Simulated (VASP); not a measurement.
# IrS in VASP: notebook

The runs below take IrS through single point, with PBE.

Everything below comes from runs of VASP 6.6.1. Logs are shortened: lines on timing, memory, paths and dates and some standing lists are left out, and cuts for length are marked.

## 1. The cell of the first run

It takes space group P-6m2 (No. 187, hexagonal). Conventional cell: a = 3.536 Å, b = 3.536 Å, c = 4.403 Å, α = 90.00°, β = 90.00°, γ = 120.00°. Within 4.0 Å of Ir (site symmetry -6m2) lie 6 S at 3.00 Å and 6 Ir at 3.54 Å. Within 4.0 Å of S (site symmetry -6m2) lie 6 Ir at 3.00 Å and 6 S at 3.54 Å.

## 2. Single point, PBE (23.83 Å³/atom)

INCAR

```
ALGO = Normal ; EDIFF = 1E-6
ENCUT = 500 ; GGA = PE
GGA_COMPAT = F ; ISIF = 2
ISMEAR = -1 ; LASPH = T
LCHARG = T ; LELF = T
LREAL = F ; LVHAR = T
LWAVE = F ; NBANDS = 14
NELM = 120 ; PREC = Accurate
SIGMA = 0.05
```

KPOINTS

```
k-points
0
Gamma
  9 9 6
```

POSCAR

```
IrS
1.0
    3.5356210037      0.0000000000      0.0000000000
   -1.7678104968      3.0619376049      0.0000000000
    0.0000000000      0.0000000000      4.4028740250
Ir S
1 1
Direct
    0.0000000000      0.0000000000      0.5000000000
    0.6666666700      0.3333333300      0.0000000000
```

Potentials or basis: VASP PAW PBE potentials, release 64 (Ir, S).

Started as:

```sh
$ cat potpaw_PBE.64/Ir/POTCAR potpaw_PBE.64/S/POTCAR > POTCAR
$ mpirun -np 1 vasp_std > vasp.out
```

OUTCAR:

```text
EDIFF = 1E-6
   ENCUT = 500
   GGA = PE
   ISIF = 2
   ISMEAR = -1
   LASPH = T
   LREAL = F
   NELM = 120
   PREC = Accurate

 ion  position               nearest neighbor table
   1  0.000  0.000  0.500-   2 3.00   2 3.00   2 3.00   2 3.00   2 3.00   2 3.00
   2  0.667  0.333  0.000-   1 3.00   1 3.00   1 3.00   1 3.00   1 3.00   1 3.00

  LATTYP: Found a hexagonal cell.
 ALAT       =     3.5356210037
 C/A-ratio  =     1.2452901542

  Lattice vectors:

 A1 = (   3.5356210037,   0.0000000000,   0.0000000000)
 A2 = (  -1.7678104968,   3.0619376049,   0.0000000000)
 A3 = (   0.0000000000,   0.0000000000,   4.4028740250)

Analysis of symmetry for initial positions (statically):
=====================================================================
 Subroutine PRICEL returns:
 Original cell was already a primitive cell.

 Routine SETGRP: Setting up the symmetry group for a
 hexagonal supercell.

 Subroutine GETGRP returns: Found 12 space group operations
 (whereof 12 operations were pure point group operations)
 out of a pool of 24 trial point group operations.

The static configuration has the point symmetry D_3h.

Analysis of symmetry for dynamics (positions and initial velocities):
=====================================================================
 Subroutine PRICEL returns:
 Original cell was already a primitive cell.

 Routine SETGRP: Setting up the symmetry group for a
 hexagonal supercell.

 Subroutine GETGRP returns: Found 12 space group operations
 (whereof 12 operations were pure point group operations)
 out of a pool of 24 trial point group operations.

The dynamic configuration has the point symmetry D_3h.

 Subroutine INISYM returns: Found 12 space group operations
 (whereof 12 operations are pure point group operations),
 and found     1 'primitive' translations

----------------------------------------------------------------------------------------

                                     Primitive cell

  volume of cell :      47.6649

  direct lattice vectors                    reciprocal lattice vectors
     3.535621004  0.000000000  0.000000000     0.282835745  0.163295293  0.000000000
    -1.767810497  3.061937605  0.000000000     0.000000000  0.326590587  0.000000000
     0.000000000  0.000000000  4.402874025     0.000000000  0.000000000  0.227124372

  length of vectors
     3.535621004  3.535620999  4.402874025     0.326590587  0.326590587  0.227124372

  position of ions in fractional coordinates (direct lattice)
     0.000000000  0.000000000  0.500000000
     0.666666670  0.333333330  0.000000000

  ion indices of the primitive-cell ions
   primitive index   ion index
                 1           1
                 2           2

----------------------------------------------------------------------------------------

 KPOINTS: k-points

Automatic generation of k-mesh.
 Grid dimensions read from file:
 generate k-points for:    9    9    6

 Generating k-lattice:

  Cartesian coordinates                     Fractional coordinates (reciprocal lattice)
     0.031426194  0.018143921  0.000000000     0.111111111  0.000000000  0.000000000
     0.000000000  0.036287843  0.000000000     0.000000000  0.111111111  0.000000000
     0.000000000  0.000000000  0.037854062     0.000000000  0.000000000  0.166666667

  Length of vectors
     0.036287843  0.036287843  0.037854062

  Shift w.r.t. Gamma in fractional coordinates (k-lattice)
     0.000000000  0.000000000  0.000000000

 Subroutine IBZKPT returns following result:
 ===========================================

 Found     48 irreducible k-points:

 Following reciprocal coordinates:
            Coordinates               Weight
  0.000000  0.000000  0.000000      1.000000
  0.111111  0.000000  0.000000      6.000000
  0.222222  0.000000  0.000000      6.000000
  0.333333  0.000000  0.000000      6.000000
  0.444444  0.000000  0.000000      6.000000
  0.111111  0.111111  0.000000      6.000000
[... 16 lines left out ...]
  0.333333  0.222222  0.166667     24.000000
  0.333333  0.333333  0.166667      4.000000
 [... further k-points ...]
   k-points           NKPTS =     48   k-points in BZ     NKDIM =     48   number of bands    NBANDS=     14
   number of dos      NEDOS =    301   number of ions     NIONS =      2
   total plane-waves  NPLWV =  25088
   dimension x,y,z NGX =    28 NGY =   28 NGZ =   32
   dimension x,y,z NGXF=    56 NGYF=   56 NGZF=   64
   ions per type =               1   1
   NGX,Y,Z   is equivalent  to a cutoff of  13.17, 13.17, 12.08 a.u.
   NGXF,Y,Z  is equivalent  to a cutoff of  26.33, 26.33, 24.17 a.u.
 SYSTEM =  unknown system
   PREC   = accura    normal or accurate (medium, high low for compatibility)
   ISTART =      0    job   : 0-new  1-cont  2-samecut
   ICHARG =      2    charge: 1-file 2-atom 10-const
   ISPIN  =      1    spin polarized calculation?
   LNONCOLLINEAR =      F non collinear calculations
   LSORBIT =      F    spin-orbit coupling
   LASPH  =      T    aspherical Exc in radial PAW
   ENCUT  =  500.0 eV  36.75 Ry    6.06 a.u.   6.45  6.45  8.03*2*pi/ulx,y,z
   NELM   =    120;   NELMIN=  2; NELMDL= -5     # of ELM steps
   EDIFF  = 0.1E-05   stopping-criterion for ELM
   LREAL  =      F    real-space projection
   EDIFFG = 0.1E-04   stopping-criterion for IOM
   NSW    =      0    number of steps for IOM
   IBRION =     -1    ionic relax: 0-MD 1-quasi-New 2-CG
   NFREE  =      0    steps in history (QN), initial steepest desc. (CG)
   ISIF   =      2    stress and relaxation
   ISYM   =      2    0-nonsym 1-usesym 2-fastsym
   POTIM  = 0.5000    time-step for ionic-motion
   TEBEG  =    0.0;   TEEND  =   0.0 temperature during run
   PSTRESS=    0.0 pullay stress
   NELECT =      15.0000    total number of electrons
   NUPDOWN=      -1.0000    fix difference up-down
   EMIN   =  10.00;   EMAX   =-10.00  energy-range for DOS
   EFERMI =   0.00;   METHOD = LEGACY
   ISMEAR =    -1;   SIGMA  =   0.05  broadening in eV -4-tet -1-fermi 0-gaus
   EFERMI_NEDOS =   21; number of points for ismear=-14 and -15
   IALGO  =     38    algorithm
   IMIX   =      4    mixing-type and parameters
     AMIX     =   0.40;   BMIX     =  1.00
     AMIX_MAG =   1.60;   BMIX_MAG =  1.00
  volume/ion in A,a.u.               =      23.83       160.83
  Fermi-wavevector in a.u.,A,eV,Ry     =   1.113540  2.104285 16.870834  1.239971
  Thomas-Fermi vector in A             =   2.250126
   LORBIT       =      0    0 simple, 1 ext, 2 COOP (PROOUT), +10 PAW based schemes
   GGA     = PE    functional components
   LHFCALC =     F    Hartree Fock is set to
   AEXX    =    0.0000 exact exchange contribution
   IVDW    =     0    specifies the selected vdW correction
   LEPSILON=     F    determine dielectric tensor
   LRPA    =     F    only Hartree local field effects (RPA)
 non-spin polarized calculation
  energy-cutoff  :      500.00
  volume of cell :       47.66
 maximum number of plane-waves:      1252
 NGX is ok and might be reduce to    28
   NGX = 13   NGY = 13   NGZ = 17

 number of electron      14.9999998 magnetization

 Free energy of the ion-electron system (eV)
  ---------------------------------------------------
  ext. energy  EPLUGINS =         0.00000000
  ---------------------------------------------------
  free energy    TOTEN  =        -9.27114043 eV

  energy without entropy =       -9.23972666  energy(sigma->0) =       -9.25543354

 E-fermi :   3.2106     XC(G=0): -10.1096

 val. band max:        3.2004220902   @ k =   0.4444   0.1111   0.1667
 cond. band min:       3.2227071803   @ k =   0.3333   0.2222   0.1667
 fundamental gap:      0.0222850901
 Fermi energy:         3.2105775543

 k-point     1 :       0.0000    0.0000    0.0000
  band No.  band energies     occupation
      1      -9.7227      2.00000
      2       0.3210      2.00000
      3       0.3680      2.00000
      4       1.4393      2.00000
      5       1.4393      2.00000
      6       2.5332      2.00000
      7       2.5332      2.00000
      8       3.0683      1.89017
      9       3.6179      0.00058
     10       3.6179      0.00058
     11      11.2396      0.00000
     12      12.9032      0.00000
     13      12.9032      0.00000
     14      13.7185      0.00000

 k-point     2 :       0.1111    0.0000    0.0000
  band No.  band energies     occupation
      1      -9.6258      2.00000
      2       0.2612      2.00000
      3       0.5046      2.00000
      4       1.0867      2.00000
      5       1.5245      2.00000
      6       2.5011      2.00000
      7       2.5911      1.99999
      8       2.7354      1.99985
      9       3.5277      0.00351
     10       4.0929      0.00000
     11      11.5179      0.00000
     12      12.4652      0.00000
     13      12.8394      0.00000
     14      13.2600      0.00000

 k-point     3 :       0.2222    0.0000    0.0000
  band No.  band energies     occupation
      1      -9.3631      2.00000
      2       0.0489      2.00000
      3       0.1173      2.00000
      4       1.0345      2.00000
      5       1.7331      2.00000
      6       2.2667      2.00000
      7       2.4214      2.00000
      8       3.1998      1.10695
      9       3.3415      0.13583
     10       4.5412      0.00000
     11      11.1379      0.00000
     12      11.5737      0.00000
     13      12.4362      0.00000
     14      14.1348      0.00000

 k-point     4 :       0.3333    0.0000    0.0000
  band No.  band energies     occupation
      1      -9.0267      2.00000
      2      -0.8276      2.00000
      3      -0.1332      2.00000
      4       1.2108      2.00000
      5       1.9330      2.00000
      6       2.3331      2.00000
      7       2.6457      1.99998
      8       3.2259      0.84755
      9       3.6900      0.00014
     10       4.9212      0.00000
     11       9.6620      0.00000
     12      10.6137      0.00000
     13      12.2857      0.00000
     14      14.7373      0.00000

 k-point     5 :       0.4444    0.0000    0.0000
  band No.  band energies     occupation
      1      -8.7779      2.00000
      2      -1.4264      2.00000
      3      -0.2309      2.00000
      4       1.1210      2.00000
      5       2.0163      2.00000
      6       2.2767      2.00000
      7       3.2317      0.79175
      8       3.2524      0.60415
      9       4.0034      0.00000
     10       5.6256      0.00000
     11       7.8939      0.00000
[... 276 lines left out ...]
 k-point    22 :       0.2222    0.2222    0.1667
  band No.  band energies     occupation
      1      -8.8482      2.00000
      2      -0.7861      2.00000
      3      -0.2645      2.00000
      4       0.8549      2.00000
      5       1.7739      2.00000
      6       2.0381      2.00000
      7       2.7211      1.99989
      8       3.2615      0.53068
      9       3.7207      0.00007
     10       5.9989      0.00000
     11       9.3341      0.00000
     12      10.6288      0.00000
     13      12.4972      0.00000
     14      13.2129      0.00000

 k-point    23 :       0.3333    0.2222    0.1667
  band No.  band energies     occupation
      1      -8.6657      2.00000
      2      -0.9797      2.00000
      3      -0.2088      2.00000
      4       0.3847      2.00000
      5       1.6888      2.00000
      6       2.4069      2.00000
      7       2.6828      1.99995
      8       3.2227      0.87930
      9       4.1483      0.00000
     10       6.4277      0.00000
     11       8.4349      0.00000
     12      10.6547      0.00000
     13      11.4671      0.00000
     14      13.2525      0.00000

 k-point    24 :       0.3333    0.3333    0.1667
  band No.  band energies     occupation
      1      -8.6020      2.00000
      2      -0.7450      2.00000
      3      -0.1860      2.00000
      4      -0.1458      2.00000
      5       1.8803      2.00000
      6       2.2806      2.00000
      7       2.6638      1.99996
      8       3.1252      1.69319
      9       4.3729      0.00000
     10       6.5355      0.00000
     11       9.1716      0.00000
     12       9.6518      0.00000
     13      11.2856      0.00000
     14      13.6533      0.00000

 [... further k-points ...]

------------------------ aborting loop because EDIFF is reached ----------------------------------------

  FORCE on cell =-STRESS in cart. coord.  units (eV):
  Direction    XX          YY          ZZ          XY          YZ          ZX
  --------------------------------------------------------------------------------------
  -------------------------------------------------------------------------------------
  Total       -7.0238870     -7.0238870    -10.2205428     -0.0000000     -0.0000000      0.0000000
  in kB     -236.0966365   -236.0966362   -343.5470642     -0.0000004     -0.0000000      0.0000000
  external PRESSURE =    -271.9134456 kB  Pullay stress =       0.0000000 kB

 VOLUME and BASIS-vectors are now :
 -----------------------------------------------------------------------------
  energy-cutoff  :      500.00
  volume of cell :       47.66
      direct lattice vectors                 reciprocal lattice vectors
     3.535621004  0.000000000  0.000000000     0.282835745  0.163295293  0.000000000
    -1.767810497  3.061937605  0.000000000     0.000000000  0.326590587  0.000000000
     0.000000000  0.000000000  4.402874025     0.000000000  0.000000000  0.227124372

 POSITION                                       TOTAL-FORCE (eV/Angst)
 -----------------------------------------------------------------------------------
      0.00000      0.00000      2.20144         0.000000      0.000000      0.000000
      1.76781      1.02065      0.00000        -0.000000      0.000000      0.000000
 -----------------------------------------------------------------------------------
    total drift:                               -0.000010      0.000006      0.000000

  FREE ENERGIE OF THE ION-ELECTRON SYSTEM (eV)
  ---------------------------------------------------
  free  energy   TOTEN  =        -9.2711404253 eV

  energy  without entropy=       -9.2397266563  energy(sigma->0) =       -9.25543354
```

It took 28 s on 1 thread of Intel Xeon 8259CL, shared host; peak memory 0.18 GiB.

What came out:

- Free energy: -9.2711 eV
- Pressure: -27.2 GPa
- Band gap on the k mesh: zero (an odd number of electrons rules out a gap without spin polarisation)

Stress tensor (GPa, compression positive):
```
-23.61   0.00   0.00
  0.00 -23.61   0.00
  0.00   0.00 -34.35
```

Levels at points of the mesh, in eV from the Fermi level:
| k point | band 3 | band 4 | band 5 | band 6 | band 7 | band 8 | band 9 | band 10 | band 11 | band 12 |
| --- | --- | --- | --- | --- | --- | --- | --- | --- | --- | --- |
| (0.00, 0.00, 0.00) | -2.84 | -1.77 | -1.77 | -0.68 | -0.68 | -0.14 | 0.41 | 0.41 | 8.03 | 9.69 |
| (0.00, 0.00, 0.50) | -1.48 | -1.44 | -1.44 | -1.29 | -1.29 | 0.59 | 0.59 | 3.75 | 5.79 | 9.83 |

Caveat: the stress differs along the axes, from -34 to -24 GPa; spin-orbit coupling is left out, which moves the levels of the heavy elements; an odd number of electrons without spin polarisation forces a metal; a magnetic or distorted state may lie lower.

## 3. Single point, PBE (24.29 Å³/atom)

This run uses another cell than the first one, of 24.29 Å³/atom.

INCAR

```
SYSTEM = IrS
PREC = Accurate
ENCUT = 500
EDIFF = 1E-6
ISMEAR = -1
SIGMA = 0.05
LREAL = .FALSE.
LASPH = .TRUE.
NELM = 120
ALGO = Normal
ISIF = 2
LWAVE = .FALSE.
LCHARG = .TRUE.
GGA = PE
LELF = .TRUE.
LVHAR = .TRUE.
NBANDS = 14
GGA_COMPAT = .FALSE.
```

KPOINTS

```
Automatic mesh
0
G
  9 9 6
  0 0 0
```

POSCAR

```
IrS
1.0
    3.5581414899      0.0000000000      0.0000000000
   -1.7790707399      3.0814409180      0.0000000000
    0.0000000000      0.0000000000      4.4309185647
Ir S
1 1
Direct
    0.0000000000      0.0000000000      0.5000000000
    0.6666666700      0.3333333300      0.0000000000
```

Potentials or basis: VASP PAW PBE potentials, release 64 (Ir, S).

Started as:

```sh
$ cat potpaw_PBE.64/Ir/POTCAR potpaw_PBE.64/S/POTCAR > POTCAR
$ mpirun -np 1 vasp_std > vasp.out
```

Wall time 35 s (1 thread of Intel Xeon 8259CL, shared host); peak memory 0.18 GiB.

The run converged. Its results:

```yaml
Free_energy: -9.1167 eV
Pressure: -26.9 GPa
Band_gap_on_the_k_mesh: zero (an odd number of electrons rules out a gap without spin polarisation)
```

Stress tensor (GPa, compression positive):
```
-23.32   0.00   0.00
  0.00 -23.32   0.00
  0.00   0.00 -34.09
```

Levels at points of the mesh, in eV from the Fermi level:
```csv
k point,band 5,band 6,band 7,band 8,band 9,band 10
"(0.00, 0.00, 0.00)",-1.72,-0.66,-0.66,-0.17,0.39,0.39
"(0.00, 0.00, 0.50)",-1.40,-1.25,-1.25,0.57,0.57,3.65
```

Caveat: the stress differs along the axes, from -34 to -23 GPa; spin-orbit coupling is left out, which moves the levels of the heavy elements; an odd number of electrons without spin polarisation forces a metal; a magnetic or distorted state may lie lower.

[end of part 1 of 2]

The gap in the log of VASP goes by the Fermi energy; the results here count the filled bands.